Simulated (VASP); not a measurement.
Set up this calculation in VASP 6.6.1, as the native input.

```
Task                    : single point
Functional              : PBE
Potentials or basis     : VASP PAW PBE potentials, release 64 (Sr_sv, H, Si)
Cutoff                  : 400 eV
k mesh                  : 7 × 7 × 4
Occupations             : gaussian, width 0.0221 eV
Spin                    : no spin polarisation
Dipole correction       : no
k mesh for the DOS      : 11 × 11 × 6
Occupations for the DOS : tetrahedron
Further INCAR settings  : ALGO = Normal; EDIFF = 1e-06
```

The system is SrSiH.

```
Sr H Si
1.0
     3.87165    0.00000    0.00000
     0.00000    3.87165    0.00000
     0.00000    0.00000    6.57331
Sr H Si
2 2 2
Direct
  0.00000 0.50000 0.19900
  0.50000 0.00000 0.80100
  0.00000 0.00000 0.00000
  0.50000 0.50000 0.00000
  0.00000 0.50000 0.66000
  0.50000 0.00000 0.34000
```

One way to write it, as run:

POSCAR

```
SrSiH
1.0
    3.8716510000      0.0000000000      0.0000000000
    0.0000000000      3.8716510000      0.0000000000
    0.0000000000      0.0000000000      6.5733080000
Sr H Si
2 2 2
Direct
    0.0000000000      0.5000000000      0.1990000000
    0.5000000000      0.0000000000      0.8010000000
    0.0000000000      0.0000000000      0.0000000000
    0.5000000000      0.5000000000      0.0000000000
    0.0000000000      0.5000000000      0.6600000000
    0.5000000000      0.0000000000      0.3400000000
```

INCAR.step1

```
  PREC = Accurate
  ENCUT = 400
  EDIFF = 1E-6
  ISMEAR = 0
  SIGMA = 0.0221
  LREAL = False
  LASPH = True
  NELM = 120
  ALGO = Normal
  ISIF = 2
  LWAVE = False
  LCHARG = True
  GGA = PE
  NBANDS = 24
  GGA_COMPAT = False
  NEDOS = 2001
  LORBIT = 11
```

KPOINTS.step1

```
Automatic mesh
0
Gamma
  7 7 4
```

INCAR.step2

```
  PREC = Accurate
  ENCUT = 400
  EDIFF = 1E-6
  ISMEAR = -5
  SIGMA = 0.0221
  LREAL = False
  LASPH = True
  NELM = 120
  ALGO = Normal
  ISIF = 2
  LWAVE = False
  LCHARG = False
  GGA = PE
  LORBIT = 11
  NEDOS = 1001
  ICHARG = 11
  GGA_COMPAT = False
```

KPOINTS.step2

```
Automatic mesh
0
Gamma
  11 11 6
```

Potentials or basis: VASP PAW PBE potentials, release 64 (Sr_sv, H, Si).

Launch:

```bash
$ cat potpaw_PBE.64/Sr_sv/POTCAR potpaw_PBE.64/H/POTCAR potpaw_PBE.64/Si/POTCAR > POTCAR
$ cp INCAR.step1 INCAR
$ cp KPOINTS.step1 KPOINTS
$ mpirun -np 1 vasp_std > vasp.out
$ cp INCAR.step2 INCAR
$ cp KPOINTS.step2 KPOINTS
$ mpirun -np 1 vasp_std > vasp.out
```

It gave:

```json
{
  "Valence electrons inside the program's atomic spheres": "Sr 8.22; H 0.54; Si 1.62"
}
```

It used 130 s of CPU time on 1 thread of Intel Xeon 8481C, with other jobs on the host.
